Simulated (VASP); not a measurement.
# MoS2: single point with PBEsol

MoS2, a slab with vacuum:

```
Mo S
1.0
     3.18413    0.00000    0.00000
    -1.59206    2.75753    0.00000
     0.00000    0.00000   17.33460
Mo S
1 2
Cartesian
  0.0000 0.0000 0.0000
  0.0000 1.8384 1.5513
  0.0000 1.8384 15.7833
```

```json
{"Program": "VASP 6.6.1", "Task": "single point", "Functional": "PBEsol", "Potentials or basis": "VASP PAW PBE potentials, release 64 (Mo_sv, S)", "Cutoff": "500 eV", "k mesh": "8 × 8 × 2", "Occupations": "methfessel-paxton, width 0.1 eV", "Spin": "no spin polarisation", "Dipole correction": "no", "Further INCAR settings": "ALGO = Normal; EDIFF = 1e-06; NBANDS = 20"}
```

```json
{"Largest force": "0.146 eV/Å", "Band gap on the k mesh": "1.78 eV (least direct gap 1.99 eV)"}
```

Forces on the atoms (eV/Å):
```
Mo   0.000  0.000  0.000
S    0.000  0.000 -0.146
S    0.000  0.000  0.146
```

Levels at points of the mesh, in eV from the valence-band top:
```csv
k point,band 9,band 10,band 11,band 12,band 13,band 14,band 15,band 16,band 17,band 18
"(0.00, 0.00, 0.00)",-2.71,-1.77,-1.58,-1.58,0.00,2.74,2.74,3.03,3.03,5.41
"(0.50, 0.00, 0.00)",-4.14,-3.24,-1.87,-1.03,-0.68,2.20,2.73,3.85,4.34,6.09
"(0.00, 0.00, 0.50)",-2.71,-1.77,-1.58,-1.58,0.00,2.74,2.74,3.03,3.03,5.53
"(0.50, 0.00, 0.50)",-4.14,-3.24,-1.87,-1.03,-0.68,2.20,2.73,3.85,4.34,6.09
```

It took 71 s on 1 thread of Intel Xeon 8481C (shared host), peak memory 0.26 GiB.

Caveat: there is no dipole correction, which matters where the two faces differ; the PAW data sets were made with another functional, which shifts forces and pressure a little.
